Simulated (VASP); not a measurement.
**TiSi2: single point with r2SCAN**

Crystal: TiSi2.

```
Ti Si
1.0
     0.00000    4.19827    4.34651
     2.43638    0.00000    4.34651
     2.43638    4.19827    0.00000
Ti Si
2 4
Direct
  0.75000 0.75000 0.75000
  0.50000 0.50000 0.50000
  0.41257 0.08743 0.41257
  0.08743 0.41257 0.08743
  0.16257 0.83743 0.16257
  0.83743 0.16257 0.83743
```

| Item | Value |
| --- | --- |
| Program | VASP 6.6.1 |
| Task | single point |
| Functional | r2SCAN |
| Potentials or basis | VASP PAW PBE potentials, release 64 (Ti_sv, Si) |
| Cutoff | 520 eV |
| k mesh | 7 × 7 × 7 |
| Occupations | fermi-dirac, width 0.05 eV |
| Spin | no spin polarisation |

```yaml
Pressure: -7.7 GPa
Largest_force: 0.054 eV/Å
Band_gap_on_the_k_mesh: zero (bands 20 and 21 overlap by 1.87 eV)
```

Forces on the atoms (eV/Å):
```
Ti   0.000  0.000  0.000
Ti   0.000  0.000  0.000
Si   0.000 -0.054  0.000
Si   0.000  0.054  0.000
Si   0.000 -0.054  0.000
Si   0.000  0.054  0.000
```

Stress tensor (GPa, compression positive):
```
-7.22  0.00  0.00
 0.00 -7.05  0.00
 0.00  0.00 -8.77
```

Levels at points of the mesh, in eV from the Fermi level:
| k point | band 17 | band 18 | band 19 | band 20 | band 21 | band 22 | band 23 | band 24 |
| --- | --- | --- | --- | --- | --- | --- | --- | --- |
| (0.00, 0.00, 0.00) | -2.33 | -2.30 | -1.98 | -1.52 | -0.92 | 2.09 | 3.13 | 3.21 |

Run time: 19 min on 1 thread of AMD EPYC 7R13 (shared host), peak memory 0.36 GiB.

Caveat: the cell stands under tension; the PAW data sets were made with another functional, which shifts forces and pressure a little.
